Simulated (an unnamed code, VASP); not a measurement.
## Mg2SO in VASP and in the unnamed code

INCAR

```
  ALGO = Normal
  EDIFF = 1E-6
  ENCUT = 600
  GGA = PE
  GGA_COMPAT = False
  ISIF = 2
  ISMEAR = 0
  ISPIN = 2
  LASPH = True
  LCHARG = False
  LORBIT = 11
  LREAL = False
  LWAVE = False
  MAGMOM = 0 0 0 1
  NBANDS = 20
  NELM = 200
  PREC = Accurate
  SIGMA = 0.1
```

File KPOINTS:

```
k-points
0
Gamma
  6 6 4
```

POSCAR

```
Mg2SO
1.0
    3.8077292500      0.0000000000      0.0000000000
   -1.9038646200      3.2975902600      0.0000000000
    0.0000000000      0.0000000000      3.9664294300
Mg S O
2 1 1
Direct
    0.3333333300      0.6666666700      0.0000000000
    0.6666666700      0.3333333300      0.0000000000
    0.0000000000      0.0000000000      0.5000000000
    0.0000000000      0.0000000000      0.0000000000
```

Input for the unnamed code:

```yaml
crystal:
  lattice:
    - [3.80772925, 0.0, 0.0]
    - [-1.90386462, 3.29759026, 0.0]
    - [0.0, 0.0, 3.96642943]
  atoms:
    - { symbol: Mg, position: [0.33333333, 0.66666667, 0.0] }
    - { symbol: Mg, position: [0.66666667, 0.33333333, 0.0] }
    - { symbol: S, position: [0.0, 0.0, 0.5] }
    - { symbol: O, position: [0.0, 0.0, 0.0], spin: 1.0 }
basis:
  ecutwfc: 420
kpoints:
  mp_grid: { grid: [6, 6, 4] }
hamiltonian:
  xc: pbe
scf:
  occupations: { method: gaussian, width: 0.1 }
  lower_state_search: "off"
output:
  forces: true
  stress: true
  eigenvalues: true
  populations: true
magnetization:
  spin_polarized: true
```

Alike in both runs: task single point; functional PBE; k mesh 6 × 6 × 4; occupations gaussian, width 0.1 eV; collinear spin.

|  | VASP | unnamed code |
| --- | --- | --- |
| version | VASP 6.6.1 | unnamed code |
| potentials or method | VASP PAW PBE potentials, release 64 (Mg, S, O) | scalar-relativistic, plane waves, PAW |
| plane-wave cutoff (eV) | 600 | 420 |
| valence electrons in the cell | 16 | 32 |

```csv
,VASP,unnamed code,unnamed code less VASP
gap on the k mesh at the Fermi level (eV),none,none,-
net moment per atom (μB),0.00,0.00,0.000
```

A gap of «none» marks a metal or a gap that the smearing closes. VASP's potentials hold 16 valence electrons a cell and the unnamed code's 32, so a difference there can come from the potentials and not from the codes. The unnamed code's warnings: seeded moment not kept.

The k mesh is coarse, so the values compare programs but aren't converged.

How long it took:

- unnamed code: 5.2 s of wall time on 1 thread of an Arm Neoverse V1, started by `dft run input.yaml --threads 1 --pin off --max-ram 2048MiB --backend cpu --events-out ev --progress --plain --runs-dir out`.

Each run was timed once on a shared host, so it is rough. A run may also have computed things that aren't shown. The unnamed code was a development build.
